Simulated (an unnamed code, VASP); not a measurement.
Two plane-wave programs on Si2Bi2S

```
Si Bi S
1.0
     3.35787    0.00000    0.00000
    -1.67894    2.90800    0.00000
     0.00000    0.00000   13.55276
Si Bi S
2 2 1
Direct
  0.00000 0.00000 0.34437
  0.00000 0.00000 0.65563
  0.00000 0.00000 0.11532
  0.00000 0.00000 0.88468
  0.00000 0.00000 0.50000
```

Alike in both runs: functional PBE; k mesh 6 × 6 × 2; occupations gaussian, width 0.1 eV; no spin polarisation.

The unnamed code relaxed the structure, and its values are those at the end. VASP's run is a single point on that final structure, the one shown.

|  | VASP | unnamed code |
| --- | --- | --- |
| version | VASP 6.6.1 | unnamed code |
| potentials or method | VASP PAW PBE potentials, release 64 (Si, Bi_d, S) | scalar-relativistic, plane waves, PAW |
| plane-wave cutoff (eV) | 520 | 420 |
| valence electrons in the cell | 44 | 44 |

VASP gave:

| Property | Result |
| --- | --- |
| gap on the k mesh at the Fermi level (eV) | none |
| pressure (GPa) | 0.1 |
| rms of the force components (eV/Å) | 0.012 |

Task: Estimate the unnamed code's values.

Result: gap on the k mesh at the Fermi level (eV): none; pressure (GPa): 0.2; rms of the force components (eV/Å): 0.010.

A gap of «none» marks a metal or a gap that the smearing closes.

The k mesh is coarse, so the values compare programs but aren't converged. Neither program's run includes spin-orbit coupling.

Cost of the runs:

|  | unnamed code | VASP |
| --- | --- | --- |
| wall time | 131 s | not given |
| run on | 1 thread | 1 core |
| processor | Intel Xeon at 2.5 GHz (Skylake/Cascade Lake) | Intel Xeon 8259CL |
| launch command | `dft run input.yaml --threads 1 --pin off --max-ram 2560MiB --backend cpu --events-out ev --progress --plain --runs-dir out` | `mpirun -np 1 vasp_std > vasp.out` |

Each time is that of a single run on a host shared with other jobs, which can slow it. The unnamed code's time covers its whole relaxation, of 19 steps. The unnamed code was a development build.
